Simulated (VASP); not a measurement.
Input of a VASP 6.6.1 run:

File INCAR:

```
SYSTEM = TiS2
  PREC = Accurate
  ENCUT = 400
  EDIFF = 1E-6
  ISMEAR = 0
  SIGMA = 0.1
  LREAL = .FALSE.
  LASPH = .TRUE.
  NELM = 120
  ALGO = Normal
  ISIF = 2
  LWAVE = .FALSE.
  LCHARG = .FALSE.
  LDIPOL = .TRUE.
  IDIPOL = 3
  DIPOL = 0.5 0.5 0.296
  GGA = PE
  IVDW = 12
  NBANDS = 19
  GGA_COMPAT = .FALSE.
  NELMDL = -8
```

KPOINTS

```
regular mesh
0
G
  9 9 1
  0 0 0
```

The input POSCAR:

```
TiS2
1.0
    3.3716043668      0.0000000000      0.0000000000
   -1.6858021834      2.9198950331      0.0000000000
    0.0000000000      0.0000000000     18.3606167542
Ti S
1 2
Direct
    0.0000000000      0.0000000000      0.2957584949
    0.3333333333      0.6666666667      0.3736593844
    0.6666666667      0.3333333333      0.2178576054
```

Potentials or basis: VASP PAW PBE potentials, release 64 (Ti_sv, S).

Run with:

```sh
$ cat potpaw_PBE.64/Ti_sv/POTCAR potpaw_PBE.64/S/POTCAR > POTCAR
$ mpirun -np 1 vasp_std > vasp.out
```

Estimate the largest force.

0.043 eV/Å.

Estimate the band gap on the k mesh.

zero (bands 12 and 13 overlap by 0.04 eV).

What does it give for the dispersion energy per atom?

-0.278 eV.

Forces in eV/Å, atoms in the order of the input:
```
Ti   0.000  0.000  0.000
S    0.000  0.000  0.043
S    0.000  0.000 -0.043
```

The PBE+D3(BJ) single point behind this (3 atoms in its input) needed 48 s of wall time on one MPI rank of Intel Xeon (Emerald Rapids). The host was shared with other jobs.
